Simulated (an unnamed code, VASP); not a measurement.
## GeOs2 in VASP and in the unnamed code

```
Os Ge
1.0
     0.00000    2.86546    2.86546
     2.86546    0.00000    2.86546
     2.86546    2.86546    0.00000
Os Ge
2 1
Direct
  0.25872 0.24128 0.25872
  0.75000 0.75000 0.75000
  0.00000 0.00000 0.00000
```

Alike in both runs: task single point; functional PBEsol; k mesh 10 × 10 × 10; occupations gaussian, width 0.05 eV; no spin polarisation.

```csv
,VASP,unnamed code
version,VASP 6.6.1,unnamed code
potentials or method,"VASP PAW PBE potentials, release 64 (Os, Ge_d), cutoff 520 eV","scalar-relativistic, plane waves, PAW"
valence electrons in the cell,30,46
```

|  | VASP | unnamed code | unnamed code less VASP |
| --- | --- | --- | --- |
| gap on the k mesh at the Fermi level (eV) | none | none | - |
| pressure (GPa) | 0.9 | 0.1 | -0.77 |
| traceless stress, the component that is largest in VASP (GPa) | -2.57 | -2.54 | +0.031 |
| rms of the force components (eV/Å) | 0.205 | 0.202 | -0.0027 |

VASP's potentials were made for PBE, not for PBEsol. Atom by atom the forces differ by 0.003 eV/Å (rms over components). A gap of «none» marks a metal or a gap that the smearing closes. VASP's potentials hold 30 valence electrons a cell and the unnamed code's 46, so a difference there can come from the potentials and not from the codes.

Neither program's run includes spin-orbit coupling.
